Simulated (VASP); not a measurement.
# Sm3H (Pm-3n) in VASP: a series of runs

The runs below take Sm3H through single point, with PBE, RPBE.

Program: VASP 6.6.1. These are calculated values, not measurements. Logs are shortened: lines on timing, memory, paths and dates and some standing lists are left out, and cuts for length are marked.

### 1 The cell of the first run

The structure is cubic, space group Pm-3n (No. 223). The conventional cell has a = 6.070 Å, b = 6.070 Å, c = 6.070 Å, α = 90.00°, β = 90.00°, γ = 90.00°. Within 4.0 Å of Sm (site symmetry -4m2) lie 10 Sm at 3.03 to 3.72 Å and 4 H at 3.39 Å. Within 4.5 Å of H (site symmetry m-3) lie 12 Sm at 3.39 Å.

The cell was generated, and may not be a known phase.

### 2 Single point, PBE

Contents of INCAR:

```
SYSTEM = Sm3H
PREC     = Accurate       ! precision mode
ENCUT    = 500            ! plane-wave cutoff, eV
EDIFF    = 1E-6           ! SCF threshold, eV
ISMEAR   = 0              ! smearing method
SIGMA    = 0.1            ! smearing width, eV
LREAL    = .FALSE.        ! projectors in reciprocal space
LASPH    = .TRUE.         ! aspherical terms in the spheres
NELM     = 200            ! most SCF steps
ALGO     = Normal         ! electronic algorithm
ISIF     = 2              ! what is computed and relaxed
LWAVE    = .FALSE.        ! write WAVECAR
LCHARG   = .TRUE.         ! write CHGCAR
GGA      = PE             ! functional
LELF     = .TRUE.         ! ELF
LVHAR    = .TRUE.       
NBANDS   = 44             ! bands
GGA_COMPAT= .FALSE.      
LMAXMIX  = 6              ! l up to which the mixer works
```

Contents of KPOINTS:

```
regular mesh
0
G
  6 6 6
  0 0 0
```

Contents of POSCAR:

```
Sm3H
1.0
    6.0696489004      0.0000000000      0.0000000000
    0.0000000000      6.0696489004      0.0000000000
    0.0000000000      0.0000000000      6.0696489004
Sm H
6 2
Direct
    0.2500000000      0.0000000000      0.5000000000
    0.7500000000      0.0000000000      0.5000000000
    0.0000000000      0.5000000000      0.2500000000
    0.0000000000      0.5000000000      0.7500000000
    0.5000000000      0.7500000000      0.0000000000
    0.5000000000      0.2500000000      0.0000000000
    0.0000000000      0.0000000000      0.0000000000
    0.5000000000      0.5000000000      0.5000000000
```

Potentials or basis: VASP PAW PBE potentials, release 64 (Sm_3, H), 4f in core.

Started as:

```console
cat potpaw_PBE.64/Sm_3/POTCAR potpaw_PBE.64/H/POTCAR > POTCAR
mpirun -np 1 vasp_std > vasp.out
```

OUTCAR:

```text
SYSTEM = Sm3H
   PREC = Accurate
   ENCUT = 500
   EDIFF = 1E-6
   ISMEAR = 0
   LREAL = .FALSE.
   LASPH = .TRUE.
   NELM = 200
   ISIF = 2
   GGA = PE

 ion  position               nearest neighbor table
   1  0.250  0.000  0.500-   2 3.03   2 3.03   4 3.72   5 3.72   6 3.72   5 3.72   6 3.72   3 3.72
                             4 3.72   3 3.72
   2  0.750  0.000  0.500-   1 3.03   1 3.03   4 3.72   5 3.72   6 3.72   5 3.72   6 3.72   3 3.72
                             4 3.72   3 3.72
   3  0.000  0.500  0.250-   4 3.03   4 3.03   1 3.72   5 3.72   6 3.72   2 3.72   1 3.72   2 3.72
                             5 3.72   6 3.72
   4  0.000  0.500  0.750-   3 3.03   3 3.03   1 3.72   5 3.72   6 3.72   2 3.72   1 3.72   2 3.72
                             5 3.72   6 3.72
   5  0.500  0.750  0.000-   6 3.03   6 3.03   3 3.72   4 3.72   1 3.72   1 3.72   2 3.72   2 3.72
                             3 3.72   4 3.72
   6  0.500  0.250  0.000-   5 3.03   5 3.03   3 3.72   4 3.72   1 3.72   1 3.72   2 3.72   2 3.72
                             3 3.72   4 3.72
   7  0.000  0.000  0.000-
   8  0.500  0.500  0.500-

  LATTYP: Found a simple cubic cell.
 ALAT       =     6.0696489004

  Lattice vectors:

 A1 = (   6.0696489004,   0.0000000000,   0.0000000000)
 A2 = (   0.0000000000,   6.0696489004,   0.0000000000)
 A3 = (   0.0000000000,   0.0000000000,   6.0696489004)

Analysis of symmetry for initial positions (statically):
=====================================================================
 Subroutine PRICEL returns:
 Original cell was already a primitive cell.

 Routine SETGRP: Setting up the symmetry group for a
 simple cubic supercell.

 Subroutine GETGRP returns: Found 48 space group operations
 (whereof 24 operations were pure point group operations)
 out of a pool of 48 trial point group operations.

The static configuration has the point symmetry T_h .
 The point group associated with its full space group is O_h .

Analysis of symmetry for dynamics (positions and initial velocities):
=====================================================================
 Subroutine PRICEL returns:
 Original cell was already a primitive cell.

 Routine SETGRP: Setting up the symmetry group for a
 simple cubic supercell.

 Subroutine GETGRP returns: Found 48 space group operations
 (whereof 24 operations were pure point group operations)
 out of a pool of 48 trial point group operations.

The dynamic configuration has the point symmetry T_h .
 The point group associated with its full space group is O_h .

 Subroutine INISYM returns: Found 48 space group operations
 (whereof 24 operations are pure point group operations),
 and found     1 'primitive' translations

----------------------------------------------------------------------------------------

                                     Primitive cell

  volume of cell :     223.6097

  direct lattice vectors                    reciprocal lattice vectors
     6.069648900  0.000000000  0.000000000     0.164754175  0.000000000  0.000000000
     0.000000000  6.069648900  0.000000000     0.000000000  0.164754175  0.000000000
     0.000000000  0.000000000  6.069648900     0.000000000  0.000000000  0.164754175

  length of vectors
     6.069648900  6.069648900  6.069648900     0.164754175  0.164754175  0.164754175

  position of ions in fractional coordinates (direct lattice)
     0.250000000  0.000000000  0.500000000
     0.750000000  0.000000000  0.500000000
     0.000000000  0.500000000  0.250000000
     0.000000000  0.500000000  0.750000000
     0.500000000  0.750000000  0.000000000
     0.500000000  0.250000000  0.000000000
     0.000000000  0.000000000  0.000000000
     0.500000000  0.500000000  0.500000000

  ion indices of the primitive-cell ions
   primitive index   ion index
                 1           1
                 2           2
                 3           3
                 4           4
                 5           5
                 6           6
                 7           7
                 8           8

----------------------------------------------------------------------------------------

 KPOINTS: regular mesh

Automatic generation of k-mesh.
 Grid dimensions read from file:
 generate k-points for:    6    6    6

 Generating k-lattice:

  Cartesian coordinates                     Fractional coordinates (reciprocal lattice)
     0.027459029  0.000000000  0.000000000     0.166666667  0.000000000  0.000000000
     0.000000000  0.027459029  0.000000000     0.000000000  0.166666667  0.000000000
     0.000000000  0.000000000  0.027459029     0.000000000  0.000000000  0.166666667

  Length of vectors
     0.027459029  0.027459029  0.027459029

  Shift w.r.t. Gamma in fractional coordinates (k-lattice)
     0.000000000  0.000000000  0.000000000

 Subroutine IBZKPT returns following result:
 ===========================================

 Found     20 irreducible k-points:

 Following reciprocal coordinates:
            Coordinates               Weight
  0.000000  0.000000  0.000000      1.000000
  0.166667  0.000000  0.000000      6.000000
  0.333333  0.000000  0.000000      6.000000
  0.500000  0.000000  0.000000      3.000000
  0.166667  0.166667  0.000000     12.000000
  0.333333  0.166667  0.000000     24.000000
[... 12 lines left out ...]
  0.500000  0.500000  0.333333      6.000000
  0.500000  0.500000  0.500000      1.000000
   k-points           NKPTS =     20   k-points in BZ     NKDIM =     20   number of bands    NBANDS=     44
   number of dos      NEDOS =    301   number of ions     NIONS =      8
   total plane-waves  NPLWV = 110592
   dimension x,y,z NGX =    48 NGY =   48 NGZ =   48
   dimension x,y,z NGXF=    96 NGYF=   96 NGZF=   96
   ions per type =               6   2
   NGX,Y,Z   is equivalent  to a cutoff of  13.15, 13.15, 13.15 a.u.
   NGXF,Y,Z  is equivalent  to a cutoff of  26.29, 26.29, 26.29 a.u.
 SYSTEM =  Sm3H
   PREC   = accura    normal or accurate (medium, high low for compatibility)
   ISTART =      0    job   : 0-new  1-cont  2-samecut
   ICHARG =      2    charge: 1-file 2-atom 10-const
   ISPIN  =      1    spin polarized calculation?
   LNONCOLLINEAR =      F non collinear calculations
   LSORBIT =      F    spin-orbit coupling
   LASPH  =      T    aspherical Exc in radial PAW
   ENCUT  =  500.0 eV  36.75 Ry    6.06 a.u.  11.07 11.07 11.07*2*pi/ulx,y,z
   NELM   =    200;   NELMIN=  2; NELMDL= -5     # of ELM steps
   EDIFF  = 0.1E-05   stopping-criterion for ELM
   LREAL  =      F    real-space projection
[... 7 lines left out ...]
   TEBEG  =    0.0;   TEEND  =   0.0 temperature during run
   PSTRESS=    0.0 pullay stress
   NELECT =      68.0000    total number of electrons
   NUPDOWN=      -1.0000    fix difference up-down
   EMIN   =  10.00;   EMAX   =-10.00  energy-range for DOS
   EFERMI =   0.00;   METHOD = LEGACY
   ISMEAR =     0;   SIGMA  =   0.10  broadening in eV -4-tet -1-fermi 0-gaus
   EFERMI_NEDOS =   21; number of points for ismear=-14 and -15
   IALGO  =     38    algorithm
   IMIX   =      4    mixing-type and parameters
     AMIX     =   0.40;   BMIX     =  1.00
     AMIX_MAG =   1.60;   BMIX_MAG =  1.00
  volume/ion in A,a.u.               =      27.95       188.62
  Fermi-wavevector in a.u.,A,eV,Ry     =   1.100899  2.080398 16.489977  1.211979
  Thomas-Fermi vector in A             =   2.237318
   LORBIT       =      0    0 simple, 1 ext, 2 COOP (PROOUT), +10 PAW based schemes
   GGA     = PE    functional components
   LHFCALC =     F    Hartree Fock is set to
   AEXX    =    0.0000 exact exchange contribution
   IVDW    =     0    specifies the selected vdW correction
   LEPSILON=     F    determine dielectric tensor
   LRPA    =     F    only Hartree local field effects (RPA)
 non-spin polarized calculation
 Gauss-broadening in eV      SIGMA  =   0.10
  energy-cutoff  :      500.00
  volume of cell :      223.61
 maximum number of plane-waves:      5716
 NGX is ok and might be reduce to    48

 number of electron      68.0000008 magnetization

 Free energy of the ion-electron system (eV)
  ---------------------------------------------------
  ext. energy  EPLUGINS =         0.00000000
  ---------------------------------------------------
  free energy    TOTEN  =       -29.72681674 eV

  energy without entropy =      -29.67306811  energy(sigma->0) =      -29.69994242

 E-fermi :   2.6071     XC(G=0):  -9.4156

 val. band max:        2.6009539935   @ k =   0.5000   0.3333   0.0000
 cond. band min:       2.6202172201   @ k =   0.1667   0.1667   0.0000
 fundamental gap:      0.0192632266
 Fermi energy:         2.6070684703

 k-point     1 :       0.0000    0.0000    0.0000
  band No.  band energies     occupation
      1     -38.6128      2.00000
      2     -38.5450      2.00000
      3     -38.5450      2.00000
      4     -38.3383      2.00000
      5     -38.3383      2.00000
      6     -38.3383      2.00000
[... 36 lines left out ...]
     43       3.3865      0.00000
     44       3.8741      0.00000

 k-point     2 :       0.1667    0.0000    0.0000
  band No.  band energies     occupation
      1     -38.6053      2.00000
      2     -38.5484      2.00000
      3     -38.5345      2.00000
      4     -38.3537      2.00000
      5     -38.3383      2.00000
      6     -38.3383      2.00000
[... 36 lines left out ...]
     43       3.8262      0.00000
     44       4.0319      0.00000

 k-point     3 :       0.3333    0.0000    0.0000
  band No.  band energies     occupation
      1     -38.5889      2.00000
      2     -38.5580      2.00000
      3     -38.5015      2.00000
      4     -38.3953      2.00000
      5     -38.3383      2.00000
      6     -38.3383      2.00000
[... 36 lines left out ...]
     43       4.0541      0.00000
     44       4.0861      0.00000

 k-point     4 :       0.5000    0.0000    0.0000
  band No.  band energies     occupation
      1     -38.5721      2.00000
      2     -38.5721      2.00000
      3     -38.4502      2.00000
      4     -38.4502      2.00000
      5     -38.3383      2.00000
      6     -38.3383      2.00000
[... 694 lines left out ...]
     43       4.3088      0.00000
     44       4.3090      0.00000

 k-point    19 :       0.5000    0.5000    0.3333
  band No.  band energies     occupation
      1     -38.5116      2.00000
      2     -38.4663      2.00000
      3     -38.4547      2.00000
      4     -38.4547      2.00000
      5     -38.4432      2.00000
      6     -38.3970      2.00000
[... 36 lines left out ...]
     43       4.2494      0.00000
     44       4.4055      0.00000

 k-point    20 :       0.5000    0.5000    0.5000
  band No.  band energies     occupation
      1     -38.4547      2.00000
      2     -38.4547      2.00000
      3     -38.4547      2.00000
      4     -38.4547      2.00000
      5     -38.4547      2.00000
      6     -38.4547      2.00000
[... 36 lines left out ...]
     43       4.6903      0.00000
     44       4.6903      0.00000

------------------------ aborting loop because EDIFF is reached ----------------------------------------

  FORCE on cell =-STRESS in cart. coord.  units (eV):
  Direction    XX          YY          ZZ          XY          YZ          ZX
  --------------------------------------------------------------------------------------
  -------------------------------------------------------------------------------------
  Total        0.4040398      0.4040398      0.4040398      0.0000000     -0.0000000      0.0000000
  in kB        2.8949697      2.8949697      2.8949697      0.0000000     -0.0000000      0.0000000
  external PRESSURE =       2.8949697 kB  Pullay stress =       0.0000000 kB

 VOLUME and BASIS-vectors are now :
 -----------------------------------------------------------------------------
  energy-cutoff  :      500.00
  volume of cell :      223.61
      direct lattice vectors                 reciprocal lattice vectors
     6.069648900  0.000000000  0.000000000     0.164754175  0.000000000  0.000000000
     0.000000000  6.069648900  0.000000000     0.000000000  0.164754175  0.000000000
     0.000000000  0.000000000  6.069648900     0.000000000  0.000000000  0.164754175

 POSITION                                       TOTAL-FORCE (eV/Angst)
 -----------------------------------------------------------------------------------
      1.51741      0.00000      3.03482        -0.000000     -0.000000     -0.000000
      4.55224      0.00000      3.03482         0.000000     -0.000000      0.000000
      0.00000      3.03482      1.51741        -0.000000      0.000000     -0.000000
      0.00000      3.03482      4.55224         0.000000      0.000000     -0.000000
      3.03482      4.55224      0.00000         0.000000      0.000000     -0.000000
      3.03482      1.51741      0.00000        -0.000000     -0.000000      0.000000
      0.00000      0.00000      0.00000         0.000000      0.000000     -0.000000
      3.03482      3.03482      3.03482         0.000000      0.000000     -0.000000
 -----------------------------------------------------------------------------------
    total drift:                                0.000000     -0.000000      0.000000

  FREE ENERGIE OF THE ION-ELECTRON SYSTEM (eV)
  ---------------------------------------------------
  free  energy   TOTEN  =       -29.7268167401 eV

  energy  without entropy=      -29.6730681089  energy(sigma->0) =      -29.69994242
```

Wall time 2.4 min (1 thread of Intel Xeon 6975P-C (Granite Rapids), shared host); peak memory 0.39 GiB.

What came out:

- Free energy: -29.7268 eV
- Pressure: 0.3 GPa
- Band gap on the k mesh: zero (bands 34 and 35 overlap by 0.37 eV)

Caveat: spin-orbit coupling is left out, which moves the levels of the heavy elements; the 4f electrons are frozen in the core, so they carry no moment and show no levels. Spin polarisation is off, so any magnetic state and its effect on volume and gap are missing.

### 3 Single point, RPBE

Contents of INCAR:

```
ALGO     = Normal         # electronic algorithm
EDIFF    = 1E-6           # SCF threshold, eV
ENCUT    = 500            # plane-wave cutoff, eV
GGA      = RP             # functional
GGA_COMPAT= False        
ISIF     = 2              # what is computed and relaxed
ISMEAR   = 0              # smearing method
LASPH    = True           # aspherical terms in the spheres
LCHARG   = False          # write CHGCAR
LMAXMIX  = 6              # l up to which the mixer works
LREAL    = False          # projectors in reciprocal space
LWAVE    = False          # write WAVECAR
NBANDS   = 44             # bands
NELM     = 200            # most SCF steps
PREC     = Accurate       # precision mode
SIGMA    = 0.1            # smearing width, eV
```

Contents of KPOINTS:

```
k-points
0
Gamma
  6 6 6
```

POSCAR is that of step 2.

Potentials or basis: VASP PAW PBE potentials, release 64 (Sm_3, H), 4f in core.

Started as:

```console
cat potpaw_PBE.64/Sm_3/POTCAR potpaw_PBE.64/H/POTCAR > POTCAR
mpirun -np 1 vasp_std > vasp.out
```

Run time: 2.2 min. Hardware: 1 thread of Intel Xeon 6975P-C (Granite Rapids), shared host; peak memory 0.4 GiB.

The run converged. Its results:

- Free energy: -27.5369 eV
- Pressure: 1.8 GPa
- Band gap on the k mesh: zero (bands 34 and 35 overlap by 0.36 eV)

Levels at points of the mesh, in eV from the Fermi level:
| k point | band 31 | band 32 | band 33 | band 34 | band 35 | band 36 | band 37 | band 38 |
| --- | --- | --- | --- | --- | --- | --- | --- | --- |
| (0.00, 0.00, 0.00) | -1.27 | -0.97 | -0.15 | -0.15 | -0.15 | -0.01 | 0.56 | 0.57 |
| (0.50, 0.00, 0.00) | -0.55 | -0.55 | -0.26 | -0.26 | 0.22 | 0.22 | 0.50 | 0.50 |
| (0.50, 0.50, 0.00) | -0.82 | -0.27 | -0.25 | -0.02 | 0.57 | 0.64 | 0.75 | 0.75 |
| (0.50, 0.50, 0.50) | -0.98 | -0.98 | 0.21 | 0.21 | 0.21 | 0.21 | 0.21 | 0.21 |

Caveat: the PAW data sets were made with another functional, which shifts forces and pressure a little; spin-orbit coupling is left out, which moves the levels of the heavy elements; the 4f electrons are frozen in the core, so they carry no moment and show no levels. Spin polarisation is off, so any magnetic state and its effect on volume and gap are missing.

The gap in the log of VASP goes by the Fermi energy; the results here count the filled bands.